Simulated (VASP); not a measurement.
# Ti36O (a cell with a defect) in VASP: single point with PBE

Aim: the single point of Ti36O (a cell with a defect) with PBE.

All numbers are computed with VASP 6.6.1; they aren't measurements. Logs are shortened: lines on timing, memory, paths and dates and some standing lists are left out, and cuts for length are marked.

## Step 1: The cell of the first run

The cell holds a defect, 37 atoms: a = 8.818 Å, b = 8.818 Å, c = 9.297 Å, α = 90.00°, β = 90.00°, γ = 120.00°.

## Step 2: Single point, PBE

INCAR reads:

```
PREC     = Accurate       # precision mode
ENCUT    = 520            # plane-wave cutoff, eV
EDIFF    = 1E-6           # SCF threshold, eV
ISMEAR   = 1              # smearing method
SIGMA    = 0.1            # smearing width, eV
LREAL    = Auto         
LASPH    = T              # aspherical terms in the spheres
NELM     = 80             # most SCF steps
ALGO     = Normal         # electronic algorithm
ISIF     = 2              # what is computed and relaxed
LWAVE    = F              # write WAVECAR
LCHARG   = F              # write CHGCAR
GGA      = PE             # functional
NBANDS   = 243            # bands
LUSENCCL = F
```

KPOINTS reads:

```
Automatic mesh
0
Gamma
  2 2 2
```

POSCAR reads:

```
Ti36O
1.0
    8.8180724700      0.0000000900      0.0000000000
   -4.4090363100      7.6366747300      0.0000000000
    0.0000000000      0.0000000000      9.2970418700
Ti O
36 1
Direct
    0.1092542294      0.2216928244      0.1372856031
    0.2443600416      0.0995338946      0.3736451926
    0.1263882065      0.2297090096      0.6121605215
    0.2217435470      0.1197982122      0.8782123512
    0.1190647937      0.5630262046      0.1208981325
    0.2438193920      0.4785501684      0.3738957024
    0.1124789221      0.5530283977      0.6313632962
    0.2218320868      0.4356143345      0.8778880545
    0.1186654209      0.8893740050      0.1209514828
    0.2111979862      0.7725858688      0.3795902018
    0.1126603339      0.8934458035      0.6313449033
    0.2362077163      0.7850111718      0.8717241584
    0.4534178537      0.2305083065      0.1200875521
    0.5708711308      0.1313300598      0.3729679879
    0.4474413965      0.2189942637      0.6302254074
    0.5566203398      0.1050611658      0.8769176383
    0.4529950532      0.5561576353      0.1201368151
    0.5550523331      0.4443587124      0.3794297207
    0.4476592138      0.5622964329      0.6301089187
    0.5680633037      0.4509224329      0.8709267005
    0.4456345510      0.8897989243      0.1367099361
    0.5707078884      0.7732357548      0.3727376996
    0.4544321388      0.8939952532      0.6132422635
    0.5564529452      0.7850698323      0.8771113559
    0.7856117469      0.2226199215      0.1197523917
    0.8663262840      0.1000551875      0.3788624435
    0.7805496540      0.2285325736      0.6299931830
    0.9064818557      0.1201597490      0.8702925203
    0.7793169470      0.5566911097      0.1306992070
    0.8986684162      0.4446423397      0.3729955236
    0.7877113174      0.5606561862      0.6192703099
    0.8902752212      0.4511163617      0.8773943491
    0.7858457678      0.8966927585      0.1196832300
    0.8985285034      0.7880063158      0.3732516265
    0.7802019542      0.8857818578      0.6300324428
    0.8902736489      0.7728862533      0.8771757849
    0.1186491975      0.2261993669      0.3815853526
```

Potentials or basis: VASP PAW PBE potentials, release 64 (Ti_sv, O).

Command:

```
$ cat potpaw_PBE.64/Ti_sv/POTCAR potpaw_PBE.64/O/POTCAR > POTCAR
$ mpirun -np 1 vasp_std > vasp.out
```

OUTCAR:

```text
PREC = Accurate
   ENCUT = 520
   EDIFF = 1E-6
   ISMEAR = 1
   LREAL = Auto
   LASPH = T
   NELM = 80
   ISIF = 2
   GGA = PE

 ion  position               nearest neighbor table
   1  0.109  0.222  0.137-  37 2.27  25 2.86  33 2.86   4 2.91  26 2.91   8 2.91
   2  0.244  0.100  0.374-  37 1.93  10 2.75  14 2.75  15 2.85   9 2.85  13 2.86  11 2.88  18 2.90
                            34 2.91   3 2.92
   3  0.126  0.230  0.612-  37 2.14  15 2.88  19 2.89  11 2.91   2 2.92   6 2.92   7 2.92
   4  0.222  0.120  0.878-  28 2.78   8 2.78  13 2.86   9 2.86  11 2.87  15 2.88   1 2.91
   5  0.119  0.563  0.121-   6 2.85  32 2.86   8 2.86  12 2.87   9 2.88  21 2.88  30 2.89  10 2.89
[... 22 lines left out ...]
  18  0.555  0.444  0.379-  14 2.83  22 2.83  31 2.85  29 2.88  19 2.90  15 2.90   2 2.90   6 2.91
                            17 2.91  13 2.91
  19  0.448  0.562  0.630-   6 2.85  20 2.85  24 2.86   8 2.88  22 2.89   3 2.89  35 2.89  18 2.90
                            23 2.90   7 2.92
  20  0.568  0.451  0.871-  36 2.84  32 2.84  15 2.85  19 2.85  17 2.86  13 2.86  31 2.88  29 2.90

  21  0.446  0.890  0.137-  22 2.87  14 2.87  10 2.88   5 2.88   9 2.89
  22  0.571  0.773  0.373-   6 2.75  26 2.76  34 2.83  18 2.83  21 2.87  33 2.87  17 2.88  23 2.88
                            35 2.88  19 2.89
  23  0.454  0.894  0.613-  10 2.86  14 2.88  22 2.88  19 2.90  15 2.90  35 2.91  27 2.92
  24  0.556  0.785  0.877-  16 2.82  12 2.82  33 2.86  19 2.86  17 2.86  35 2.86
  25  0.786  0.223  0.120-  32 2.85  16 2.86   1 2.86  26 2.87  14 2.87  33 2.88  28 2.88  30 2.90
[... 16 lines left out ...]
  34  0.899  0.788  0.373-  22 2.83  10 2.83  29 2.86  31 2.87   9 2.89  33 2.90  35 2.90  11 2.90
                            26 2.90   2 2.91
  35  0.780  0.886  0.630-  26 2.86  36 2.86  28 2.86  24 2.86  22 2.88  19 2.89  11 2.90  31 2.90
                            34 2.90  23 2.91
  36  0.890  0.773  0.877-  32 2.84  20 2.84  11 2.85  33 2.85  35 2.86   9 2.86  29 2.88  31 2.89

  37  0.119  0.226  0.382-  26 1.93   6 1.93   2 1.93   3 2.14   1 2.27

  LATTYP: Found a hexagonal cell.
 ALAT       =     8.8180724700
 C/A-ratio  =     1.0543167911

  Lattice vectors:

 A1 = (   8.8180724700,   0.0000000900,   0.0000000000)
 A2 = (  -4.4090363100,   7.6366747300,   0.0000000000)
 A3 = (   0.0000000000,   0.0000000000,   9.2970418700)

Analysis of symmetry for initial positions (statically):
=====================================================================
 Subroutine PRICEL returns:
 Original cell was already a primitive cell.

 Routine SETGRP: Setting up the symmetry group for a
 hexagonal supercell.

 Subroutine GETGRP returns: Found  1 space group operations
 (whereof  1 operations were pure point group operations)
 out of a pool of 24 trial point group operations.

The static configuration has the point symmetry C_1 .

Analysis of symmetry for dynamics (positions and initial velocities):
=====================================================================
 Subroutine PRICEL returns:
 Original cell was already a primitive cell.

 Routine SETGRP: Setting up the symmetry group for a
 hexagonal supercell.

 Subroutine GETGRP returns: Found  1 space group operations
 (whereof  1 operations were pure point group operations)
 out of a pool of 24 trial point group operations.

The dynamic configuration has the point symmetry C_1 .

 Subroutine INISYM returns: Found  1 space group operations
 (whereof  1 operations are pure point group operations),
 and found     1 'primitive' translations

----------------------------------------------------------------------------------------

                                     Primitive cell

  volume of cell :     626.0698

  direct lattice vectors                    reciprocal lattice vectors
     8.818072470  0.000000090  0.000000000     0.113403467  0.065473524 -0.000000000
    -4.409036310  7.636674730  0.000000000    -0.000000001  0.130947046  0.000000000
     0.000000000  0.000000000  9.297041870     0.000000000 -0.000000000  0.107561095

  length of vectors
     8.818072470  8.818072472  9.297041870     0.130947046  0.130947046  0.107561095

  position of ions in fractional coordinates (direct lattice)
     0.109254229  0.221692824  0.137285603
     0.244360042  0.099533895  0.373645193
     0.126388207  0.229709010  0.612160522
     0.221743547  0.119798212  0.878212351
     0.119064794  0.563026205  0.120898133
     0.243819392  0.478550168  0.373895702
[... 29 lines left out ...]
     0.890273649  0.772886253  0.877175785
     0.118649197  0.226199367  0.381585353

  ion indices of the primitive-cell ions
   primitive index   ion index
                 1           1
                 2           2
                 3           3
                 4           4
                 5           5
                 6           6
[... 29 lines left out ...]
                36          36
                37          37

----------------------------------------------------------------------------------------

 KPOINTS: Automatic mesh

Automatic generation of k-mesh.
 Grid dimensions read from file:
 generate k-points for:    2    2    2

 Generating k-lattice:

  Cartesian coordinates                     Fractional coordinates (reciprocal lattice)
     0.056701734  0.032736762 -0.000000000     0.500000000  0.000000000  0.000000000
    -0.000000001  0.065473523  0.000000000     0.000000000  0.500000000  0.000000000
     0.000000000 -0.000000000  0.053780547     0.000000000  0.000000000  0.500000000

  Length of vectors
     0.065473523  0.065473523  0.053780547

  Shift w.r.t. Gamma in fractional coordinates (k-lattice)
     0.000000000  0.000000000  0.000000000

 Subroutine IBZKPT returns following result:
 ===========================================

 Found      8 irreducible k-points:

 Following reciprocal coordinates:
            Coordinates               Weight
  0.000000  0.000000  0.000000      1.000000
  0.500000  0.000000  0.000000      1.000000
  0.000000  0.500000  0.000000      1.000000
  0.500000  0.500000  0.000000      1.000000
  0.000000  0.000000  0.500000      1.000000
  0.500000  0.000000  0.500000      1.000000
  0.000000  0.500000  0.500000      1.000000
  0.500000  0.500000  0.500000      1.000000
   k-points           NKPTS =      8   k-points in BZ     NKDIM =      8   number of bands    NBANDS=    243
   number of dos      NEDOS =    301   number of ions     NIONS =     37
   total plane-waves  NPLWV = 343000
   dimension x,y,z NGX =    70 NGY =   70 NGZ =   70
   dimension x,y,z NGXF=   140 NGYF=  140 NGZF=  140
   ions per type =              36   1
   NGX,Y,Z   is equivalent  to a cutoff of  13.20, 13.20, 12.52 a.u.
   NGXF,Y,Z  is equivalent  to a cutoff of  26.39, 26.39, 25.03 a.u.
 SYSTEM =  unknown system
   PREC   = accura    normal or accurate (medium, high low for compatibility)
   ISTART =      0    job   : 0-new  1-cont  2-samecut
   ICHARG =      2    charge: 1-file 2-atom 10-const
   ISPIN  =      1    spin polarized calculation?
   LNONCOLLINEAR =      F non collinear calculations
   LSORBIT =      F    spin-orbit coupling
   LASPH  =      T    aspherical Exc in radial PAW
   ENCUT  =  520.0 eV  38.22 Ry    6.18 a.u.  16.40 16.40 17.29*2*pi/ulx,y,z
   NELM   =     80;   NELMIN=  2; NELMDL= -5     # of ELM steps
   EDIFF  = 0.1E-05   stopping-criterion for ELM
   LREAL  =      T    real-space projection
   EDIFFG = 0.1E-04   stopping-criterion for IOM
   NSW    =      0    number of steps for IOM
   IBRION =     -1    ionic relax: 0-MD 1-quasi-New 2-CG
   NFREE  =      0    steps in history (QN), initial steepest desc. (CG)
   ISIF   =      2    stress and relaxation
   ISYM   =      2    0-nonsym 1-usesym 2-fastsym
   POTIM  = 0.5000    time-step for ionic-motion
   TEBEG  =    0.0;   TEEND  =   0.0 temperature during run
   PSTRESS=    0.0 pullay stress
   NELECT =     438.0000    total number of electrons
   NUPDOWN=      -1.0000    fix difference up-down
   EMIN   =  10.00;   EMAX   =-10.00  energy-range for DOS
   EFERMI =   0.00;   METHOD = LEGACY
   ISMEAR =     1;   SIGMA  =   0.10  broadening in eV -4-tet -1-fermi 0-gaus
   EFERMI_NEDOS =   21; number of points for ismear=-14 and -15
   IALGO  =     38    algorithm
   IMIX   =      4    mixing-type and parameters
     AMIX     =   0.40;   BMIX     =  1.00
     AMIX_MAG =   1.60;   BMIX_MAG =  1.00
  volume/ion in A,a.u.               =      16.92       114.19
  Fermi-wavevector in a.u.,A,eV,Ry     =   1.453311  2.746360 28.737048  2.112113
  Thomas-Fermi vector in A             =   2.570592
   LORBIT       =      0    0 simple, 1 ext, 2 COOP (PROOUT), +10 PAW based schemes
   GGA     = PE    functional components
   LHFCALC =     F    Hartree Fock is set to
   AEXX    =    0.0000 exact exchange contribution
   IVDW    =     0    specifies the selected vdW correction
   LEPSILON=     F    determine dielectric tensor
   LRPA    =     F    only Hartree local field effects (RPA)
 non-spin polarized calculation
 Methfessel and Paxton  Order N= 1 SIGMA  =   0.10
  energy-cutoff  :      520.00
  volume of cell :      626.07
 maximum number of plane-waves:     16954
 NGX is ok and might be reduce to    70

 number of electron     437.9999982 magnetization

 Free energy of the ion-electron system (eV)
  ---------------------------------------------------
  ext. energy  EPLUGINS =         0.00000000
  ---------------------------------------------------
  free energy    TOTEN  =      -291.22543040 eV

  energy without entropy =     -291.23346138  energy(sigma->0) =     -291.22810740

 E-fermi :   8.4442     XC(G=0): -11.5435

 val. band max:        8.4430375488   @ k =   0.5000   0.0000   0.5000
 cond. band min:       8.4443751891   @ k =   0.0000   0.5000   0.5000
 fundamental gap:      0.0013376404
 Fermi energy:         8.4441690430

 k-point     1 :       0.0000    0.0000    0.0000
  band No.  band energies     occupation
      1     -48.4899      2.00000
      2     -48.4735      2.00000
      3     -48.4225      2.00000
      4     -48.3865      2.00000
      5     -48.3755      2.00000
      6     -48.3704      2.00000
[... 1861 lines left out ...]
    230       8.7730     -0.00003
    231       8.7858     -0.00002
 [bands above 231 left out]

------------------------ aborting loop because EDIFF is reached ----------------------------------------

  FORCE on cell =-STRESS in cart. coord.  units (eV):
  Direction    XX          YY          ZZ          XY          YZ          ZX
  --------------------------------------------------------------------------------------
  -------------------------------------------------------------------------------------
  Total        7.9671069      7.5472736     -1.0292414      0.2567582     -0.5422209     -0.9829676
  in kB       20.3886504     19.3142537     -2.6339352      0.6570709     -1.3875993     -2.5155157
  external PRESSURE =      12.3563230 kB  Pullay stress =       0.0000000 kB

 VOLUME and BASIS-vectors are now :
 -----------------------------------------------------------------------------
  energy-cutoff  :      520.00
  volume of cell :      626.07
      direct lattice vectors                 reciprocal lattice vectors
     8.818072470  0.000000090  0.000000000     0.113403467  0.065473524 -0.000000000
    -4.409036310  7.636674730  0.000000000    -0.000000001  0.130947046  0.000000000
     0.000000000  0.000000000  9.297041870     0.000000000 -0.000000000  0.107561095

 POSITION                                       TOTAL-FORCE (eV/Angst)
 -----------------------------------------------------------------------------------
     -0.01404      1.69300      1.27635        -0.004556      0.007178     -0.006392
      1.71594      0.76011      3.47380         0.076240     -0.045381      0.003560
      0.10171      1.75421      5.69128         0.024021      0.013456      0.029361
      1.42716      0.91486      8.16478        -0.002202      0.002813      0.012719
     -1.43248      4.29965      1.12399        -0.009019      0.007717      0.004838
      0.04007      3.65453      3.47612         0.003256      0.073002      0.001086
[... 29 lines left out ...]
      4.44281      5.90228      8.15514        -0.001720      0.002415      0.000392
      0.04894      1.72741      3.54762         0.005232      0.003296     -0.172901
 -----------------------------------------------------------------------------------
    total drift:                                0.022880      0.011724     -0.019967

  FREE ENERGIE OF THE ION-ELECTRON SYSTEM (eV)
  ---------------------------------------------------
  free  energy   TOTEN  =      -291.2254304019 eV

  energy  without entropy=     -291.2334613841  energy(sigma->0) =     -291.22810740
```

It took 8 min on 1 × NVIDIA H100 80GB with 1 thread of Intel Xeon Platinum 8481C at 2.70GHz (Sapphire Rapids), shared host; peak memory 2 GiB.

Results:

```yaml
Free_energy: -291.2254 eV
Pressure: 1.2 GPa
Largest_force: 0.173 eV/Å
Band_gap_on_the_k_mesh: zero (bands 219 and 220 overlap by 0.06 eV)
```

Forces in eV/Å, atoms in the order of the input:
```
Ti  -0.005  0.007 -0.006
Ti   0.076 -0.045  0.004
Ti   0.024  0.013  0.029
Ti  -0.002  0.003  0.013
Ti  -0.009  0.008  0.005
Ti   0.003  0.073  0.001
Ti   0.003 -0.016  0.008
Ti   0.002 -0.005  0.015
Ti   0.012 -0.006  0.005
Ti   0.004 -0.001  0.034
Ti  -0.014  0.014  0.011
Ti  -0.003  0.000 -0.004
Ti   0.008  0.015 -0.001
Ti  -0.011  0.000 -0.007
Ti  -0.015 -0.018  0.004
Ti   0.002 -0.008  0.001
Ti   0.017  0.001 -0.009
Ti   0.005 -0.007  0.015
Ti  -0.029 -0.010  0.003
Ti  -0.003  0.008 -0.013
Ti  -0.002 -0.002  0.013
Ti  -0.011  0.002  0.001
Ti   0.007  0.010 -0.002
Ti   0.010  0.011  0.018
Ti   0.001  0.003 -0.011
Ti  -0.086 -0.051  0.023
Ti  -0.005  0.003  0.004
Ti   0.001 -0.006 -0.009
Ti   0.010  0.002  0.010
Ti  -0.009 -0.004 -0.001
Ti   0.010 -0.003  0.003
Ti   0.005  0.000  0.010
Ti  -0.001  0.009 -0.006
Ti  -0.006  0.005  0.003
Ti   0.007 -0.011  0.009
Ti  -0.002  0.002  0.000
O    0.005  0.003 -0.173
```

Levels at points of the mesh, in eV from the Fermi level:
```tsv
k point	band 217	band 218	band 219	band 220	band 221	band 222
(0.00, 0.00, 0.00)	-0.26	-0.24	-0.14	0.04	0.08	0.11
(0.50, 0.00, 0.00)	-0.15	-0.13	-0.09	-0.03	0.02	0.06
(0.00, 0.50, 0.00)	-0.15	-0.14	-0.09	-0.05	0.02	0.06
(0.50, 0.50, 0.00)	-0.15	-0.14	-0.09	-0.05	0.02	0.06
(0.00, 0.00, 0.50)	-0.27	-0.15	-0.14	0.04	0.05	0.13
(0.50, 0.00, 0.50)	-0.03	0.00	0.01	0.06	0.07	0.13
(0.00, 0.50, 0.50)	-0.02	0.00	0.02	0.05	0.06	0.14
(0.50, 0.50, 0.50)	-0.03	0.00	0.02	0.05	0.06	0.14
```

Caveat: the k points lie up to 0.41 Å⁻¹ apart.
